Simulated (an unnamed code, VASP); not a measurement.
**Be2C3: VASP beside the unnamed code**

File INCAR:

```
  PREC = Accurate
  ENCUT = 600
  EDIFF = 1E-6
  ISMEAR = 0
  SIGMA = 0.1
  LREAL = F
  LASPH = T
  NELM = 150
  ALGO = Normal
  ISIF = 3
  LWAVE = F
  LCHARG = F
  ISPIN = 2
  MAGMOM = 0 0 1 1 1
  LORBIT = 11
  GGA = PE
  IBRION = 2
  NSW = 90
  EDIFFG = -0.04
```

The input KPOINTS:

```
regular mesh
0
Gamma
  6 6 6
```

Contents of POSCAR:

```
Be2C3
1.0
   -1.6700601800      2.8924456800      3.1828070700
    1.6700601800     -2.8924456800      3.1828070700
    1.6700601800      2.8924456800     -3.1828070700
Be C
2 3
Direct
    0.1449310000      0.5000000000      0.6449310000
    0.8550690000      0.5000000000      0.3550690000
    0.0000000000      0.7539309000      0.7539309000
    0.0000000000      0.2460691000      0.2460691000
    0.5000000000      0.5000000000      0.0000000000
```

Input for the unnamed code:

```yaml
crystal:
  lattice:
    - [-1.67006018, 2.89244568, 3.18280707]
    - [1.67006018, -2.89244568, 3.18280707]
    - [1.67006018, 2.89244568, -3.18280707]
  atoms:
    - { symbol: Be, position: [0.144931, 0.5, 0.644931] }
    - { symbol: Be, position: [0.855069, 0.5, 0.355069] }
    - { symbol: C, position: [0.0, 0.7539309, 0.7539309], spin: 1.0 }
    - { symbol: C, position: [0.0, 0.2460691, 0.2460691], spin: 1.0 }
    - { symbol: C, position: [0.5, 0.5, 0.0], spin: 1.0 }
basis:
  ecutwfc: 420
kpoints:
  mp_grid: { grid: [6, 6, 6] }
hamiltonian:
  xc: pbe
scf:
  occupations: { method: gaussian, width: 0.1 }
  lower_state_search: "off"
output:
  forces: true
  stress: true
  eigenvalues: true
  populations: true
magnetization:
  spin_polarized: true
relax:
  adjacent_minimum: "off"
  f_tol: 0.04
  max_steps: 70
  cell: { stress_tol: 0.4 }
```

Alike in both runs: task relaxation of cell and atoms; functional PBE; k mesh 6 × 6 × 6; occupations gaussian, width 0.1 eV; collinear spin.

|  | VASP | unnamed code |
| --- | --- | --- |
| version | VASP 6.6.1 | unnamed code |
| potentials or method | VASP PAW PBE potentials, release 64 (Be, C), cutoff 600 eV | scalar-relativistic, plane waves, PAW |
| valence electrons in the cell | 16 | 16 |

|  | VASP | unnamed code | unnamed code less VASP |
| --- | --- | --- | --- |
| gap on the k mesh at the Fermi level, each at its own relaxed structure (eV) | none | none | - |
| net moment per atom (μB) | 0.00 | 0.38 | +0.379 |
| size of the moment on the site where the two differ most (μB) | 0.00 | 0.63 | +0.633 |
| relaxed volume (Å³/atom) | 10.09 | 16.49 | +6.403 |
| relaxed length of the cell vector where the two differ most in proportion (Å) | 4.085 | 5.000 | +0.9146 |

The net moments are unlike, so the other rows may belong to different states. Site moments also hang on the region over which each program counts them. A gap of «none» marks a metal or a gap that the smearing closes.

The k mesh is coarse, so the values compare programs but aren't converged. Noted on VASP's run: the volume moved by over 15 %.

Cost of the runs:

- unnamed code: 76 s of wall time on 1 thread of an Intel Xeon at 2.8 GHz (Skylake/Cascade Lake), started by `dft run input.yaml --threads 1 --pin off --max-ram 2560MiB --backend cpu --events-out ev --progress --plain --runs-dir out`.

Each run was timed once on a shared host, so it is rough. The unnamed code's time covers its whole relaxation, of 15 steps. The unnamed code was a development build.
